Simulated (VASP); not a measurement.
Here is a VASP 6.6.1 calculation.

File INCAR:

```
SYSTEM = GdTl3
ALGO = Normal ; EDIFF = 1E-6
ENCUT = 520 ; GGA = PS
ISIF = 2 ; ISMEAR = -1
ISPIN = 2 ; LASPH = .True.
LCHARG = .False. ; LMAXMIX = 6
LORBIT = 11 ; LREAL = .False.
LWAVE = .False. ; MAGMOM = 7 0 0 0
NBANDS = 40 ; NELM = 150
PREC = Accurate ; SIGMA = 0.05
```

The input KPOINTS:

```
k-points
0
Gamma
  6 6 6
  0 0 0
```

Contents of POSCAR:

```
GdTl3
1.0
    4.8705594675      0.0000000000      0.0000000000
    0.0000000000      4.8705594675      0.0000000000
    0.0000000000      0.0000000000      4.8705594675
Gd Tl
1 3
Direct
    0.0000000000      0.0000000000      0.0000000000
    0.0000000000      0.5000000000      0.5000000000
    0.5000000000      0.0000000000      0.5000000000
    0.5000000000      0.5000000000      0.0000000000
```

Potentials or basis: VASP PAW PBE potentials, release 64 (Gd, Tl_d).

Run with:

```sh
$ cat potpaw_PBE.64/Gd/POTCAR potpaw_PBE.64/Tl_d/POTCAR > POTCAR
$ mpirun -np 1 vasp_std > vasp.out
```

Estimate the net moment.

7.01 μB per cell.

Predict the pressure.

-4.6 GPa.

Caveat: the cell stands under tension; the PAW data sets were made with another functional, which shifts forces and pressure a little. The state reached can hang on the start; a lower one may exist.

The PBEsol single point behind this (4 atoms in its input) took 2.6 min on one MPI rank of Intel Xeon 6975P-C (Granite Rapids). The host was shared, so the time is rough.
